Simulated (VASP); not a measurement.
# Ti2H (P4_2/nnm) in VASP: single point with r2SCAN

Aim: the single point of Ti2H with r2SCAN.

Everything below comes from runs of VASP 6.6.1. Logs are shortened: lines on timing, memory, paths and dates and some standing lists are left out, and cuts for length are marked.

### Step 1. The cell of the first run

The structure is tetragonal, space group P4_2/nnm (No. 134). Conventional cell: a = 4.225 Å, b = 4.225 Å, c = 4.542 Å, α = 90.00°, β = 90.00°, γ = 90.00°. Within 2.5 Å of Ti (site symmetry 2/m) lie 2 H at 1.88 Å. Within 2.5 Å of H (site symmetry -42m) lie 4 Ti at 1.88 Å.

### Step 2. Single point, r2SCAN (strain +0.0750 x Voigt [0, 0, 1, 0, 0, 0])

The input, POSCAR:

```
Ti2H
1.0
    4.2253185686      0.0000000000      0.0000000000
    0.0000000000      4.2253185686      0.0000000000
    0.0000000000      0.0000000000      4.5422174612
Ti H
4 2
Direct
    0.2500000000      0.7500000000      0.2500000000
    0.7500000000      0.2500000000      0.2500000000
    0.2500000000      0.2500000000      0.7500000000
    0.7500000000      0.7500000000      0.7500000000
    0.0000000000      0.0000000000      0.0000000000
    0.5000000000      0.5000000000      0.5000000000
```

The input, INCAR.step1:

```
SYSTEM = Ti2H
PREC = Accurate
ENCUT = 520
ISMEAR = 0
SIGMA = 0.15
LREAL = .False.
LASPH = .True.
NELM = 60
NBANDS = 34
GGA = PE
ALGO = Normal
EDIFF = 1E-4
LWAVE = .True.
LCHARG = .False.
```

The input, INCAR.step2:

```
SYSTEM = Ti2H
PREC = Accurate
ENCUT = 520
EDIFF = 1E-6
ISMEAR = 0
SIGMA = 0.15
LREAL = .False.
LASPH = .True.
NELM = 60
ALGO = Normal
ISIF = 2
LWAVE = .False.
LCHARG = .False.
METAGGA = R2SCAN
LMIXTAU = .True.
NBANDS = 34
ISTART = 1
```

The input, KPOINTS:

```
Automatic mesh
0
Gamma
  12 12 12
  0 0 0
```

Potentials or basis: VASP PAW PBE potentials, release 64 (Ti_sv, H).

Launch:

```sh
$ cat potpaw_PBE.64/Ti_sv/POTCAR potpaw_PBE.64/H/POTCAR > POTCAR
$ cp INCAR.step1 INCAR
$ mpirun -np 1 vasp_std > vasp.out
$ cp INCAR.step2 INCAR
$ mpirun -np 1 vasp_std > vasp.out
```

OUTCAR:

```text
SYSTEM = Ti2H
   PREC = Accurate
   ENCUT = 520
   EDIFF = 1E-6
   ISMEAR = 0
   LREAL = .False.
   LASPH = .True.
   NELM = 60
   ISIF = 2
   METAGGA = R2SCAN
   ISTART = 1

 ion  position               nearest neighbor table
   1  0.250  0.750  0.250-   5 1.88   6 1.88
   2  0.750  0.250  0.250-   5 1.88   6 1.88
   3  0.250  0.250  0.750-   5 1.88   6 1.88
   4  0.750  0.750  0.750-   5 1.88   6 1.88
   5  0.000  0.000  0.000-   1 1.88   2 1.88   3 1.88   4 1.88
   6  0.500  0.500  0.500-   1 1.88   2 1.88   3 1.88   4 1.88

  LATTYP: Found a simple tetragonal cell.
 ALAT       =     4.2253185686
 C/A-ratio  =     1.0750000000

  Lattice vectors:

 A1 = (   4.2253185686,   0.0000000000,   0.0000000000)
 A2 = (   0.0000000000,   4.2253185686,   0.0000000000)
 A3 = (   0.0000000000,   0.0000000000,   4.5422174612)

Analysis of symmetry for initial positions (statically):
=====================================================================
 Subroutine PRICEL returns:
 Original cell was already a primitive cell.

 Routine SETGRP: Setting up the symmetry group for a
 simple tetragonal supercell.

 Subroutine GETGRP returns: Found 16 space group operations
 (whereof  8 operations were pure point group operations)
 out of a pool of 16 trial point group operations.

The static configuration has the point symmetry D_2d.
 The point group associated with its full space group is D_4h.

Analysis of symmetry for dynamics (positions and initial velocities):
=====================================================================
 Subroutine PRICEL returns:
 Original cell was already a primitive cell.

 Routine SETGRP: Setting up the symmetry group for a
 simple tetragonal supercell.

 Subroutine GETGRP returns: Found 16 space group operations
 (whereof  8 operations were pure point group operations)
 out of a pool of 16 trial point group operations.

The dynamic configuration has the point symmetry D_2d.
 The point group associated with its full space group is D_4h.

 Subroutine INISYM returns: Found 16 space group operations
 (whereof  8 operations are pure point group operations),
 and found     1 'primitive' translations

----------------------------------------------------------------------------------------

                                     Primitive cell

  volume of cell :      81.0936
[... 98 lines left out ...]
   LREAL  =      F    real-space projection
   EDIFFG = 0.1E-04   stopping-criterion for IOM
   NSW    =      0    number of steps for IOM
   IBRION =     -1    ionic relax: 0-MD 1-quasi-New 2-CG
   NFREE  =      0    steps in history (QN), initial steepest desc. (CG)
   ISIF   =      2    stress and relaxation
   ISYM   =      2    0-nonsym 1-usesym 2-fastsym
   POTIM  = 0.5000    time-step for ionic-motion
   TEBEG  =    0.0;   TEEND  =   0.0 temperature during run
   PSTRESS=    0.0 pullay stress
   NELECT =      50.0000    total number of electrons
   NUPDOWN=      -1.0000    fix difference up-down
   EMIN   =  10.00;   EMAX   =-10.00  energy-range for DOS
   EFERMI =   0.00;   METHOD = LEGACY
   ISMEAR =     0;   SIGMA  =   0.15  broadening in eV -4-tet -1-fermi 0-gaus
   EFERMI_NEDOS =   21; number of points for ismear=-14 and -15
   IALGO  =     38    algorithm
   IMIX   =      4    mixing-type and parameters
     AMIX     =   0.40;   BMIX     =  1.00
     AMIX_MAG =   1.60;   BMIX_MAG =  1.00
  volume/ion in A,a.u.               =      13.52        91.21
  Fermi-wavevector in a.u.,A,eV,Ry     =   1.393379  2.633104 26.415775  1.941505
  Thomas-Fermi vector in A             =   2.517031
   LORBIT       =      0    0 simple, 1 ext, 2 COOP (PROOUT), +10 PAW based schemes
   METAGGA = R2SCAN    functional components
   LHFCALC =     F    Hartree Fock is set to
   AEXX    =    0.0000 exact exchange contribution
   IVDW    =     0    specifies the selected vdW correction
   LEPSILON=     F    determine dielectric tensor
   LRPA    =     F    only Hartree local field effects (RPA)
 non-spin polarized calculation
 Gauss-broadening in eV      SIGMA  =   0.15
  energy-cutoff  :      520.00
  volume of cell :       81.09
 maximum number of plane-waves:      2206
 NGX is ok and might be reduce to    32

 number of electron      49.9999973 magnetization

 Free energy of the ion-electron system (eV)
  ---------------------------------------------------
  ext. energy  EPLUGINS =         0.00000000
  ---------------------------------------------------
  free energy    TOTEN  =       -60.02647982 eV

  energy without entropy =      -59.96874422  energy(sigma->0) =      -59.99761202

 E-fermi :   7.0226     XC(G=0): -11.9291

 val. band max:        7.0218788922   @ k =   0.4167   0.0000   0.0833
 cond. band min:       7.0226958705   @ k =   0.5000   0.5000   0.5000
 fundamental gap:      0.0008169783
 Fermi energy:         7.0225742496

 k-point     1 :       0.0000    0.0000    0.0000
  band No.  band energies     occupation
      1     -52.3639      2.00000
      2     -52.2847      2.00000
      3     -52.2631      2.00000
      4     -52.2631      2.00000
      5     -27.8354      2.00000
      6     -27.6735      2.00000
[... 877 lines left out ...]
     33       8.9660      0.00000
     34       9.1081      0.00000

 [... further k-points ...]

------------------------ aborting loop because EDIFF is reached ----------------------------------------

  FORCE on cell =-STRESS in cart. coord.  units (eV):
  Direction    XX          YY          ZZ          XY          YZ          ZX
  --------------------------------------------------------------------------------------
  -------------------------------------------------------------------------------------
  Total       -3.2891230     -3.2891230     -5.1516926      0.0000000     -0.0000000      0.0000000
  in kB      -64.9836137    -64.9836137   -101.7826345      0.0000000     -0.0000000      0.0000000
  external PRESSURE =     -77.2499540 kB  Pullay stress =       0.0000000 kB

 VOLUME and BASIS-vectors are now :
 -----------------------------------------------------------------------------
  energy-cutoff  :      520.00
  volume of cell :       81.09
      direct lattice vectors                 reciprocal lattice vectors
     4.225318569  0.000000000  0.000000000     0.236668546  0.000000000  0.000000000
     0.000000000  4.225318569  0.000000000     0.000000000  0.236668546  0.000000000
     0.000000000  0.000000000  4.542217461     0.000000000  0.000000000  0.220156787

 POSITION                                       TOTAL-FORCE (eV/Angst)
 -----------------------------------------------------------------------------------
      1.05633      3.16899      1.13555        -0.000000     -0.000000      0.000000
      3.16899      1.05633      1.13555         0.000000     -0.000000     -0.000000
      1.05633      1.05633      3.40666         0.000000     -0.000000      0.000000
      3.16899      3.16899      3.40666        -0.000000     -0.000000      0.000000
      0.00000      0.00000      0.00000         0.000000      0.000000      0.000000
      2.11266      2.11266      2.27111         0.000000      0.000000      0.000000
 -----------------------------------------------------------------------------------
    total drift:                                0.000000      0.000000     -0.000000

  FREE ENERGIE OF THE ION-ELECTRON SYSTEM (eV)
  ---------------------------------------------------
  free  energy   TOTEN  =       -60.0264798207 eV

  energy  without entropy=      -59.9687442159  energy(sigma->0) =      -59.99761202
```

Run time: 19 min. Hardware: 1 thread of Intel Xeon 6975P-C (Granite Rapids), shared host; peak memory 0.5 GiB.

What came out:

| Property | Result |
| --- | --- |
| Free energy | -60.0265 eV |
| Pressure | -7.7 GPa |
| Band gap on the k mesh | zero (bands 25 and 26 overlap by 1.04 eV) |

Stress tensor (GPa, compression positive):
```
 -6.50   0.00   0.00
  0.00  -6.50   0.00
  0.00   0.00 -10.18
```

Caveat: the cell differs from its parent crystal (strain +0.0750 x Voigt [0, 0, 1, 0, 0, 0]); the cell stands under tension; the PAW data sets were made with another functional, which shifts forces and pressure a little.
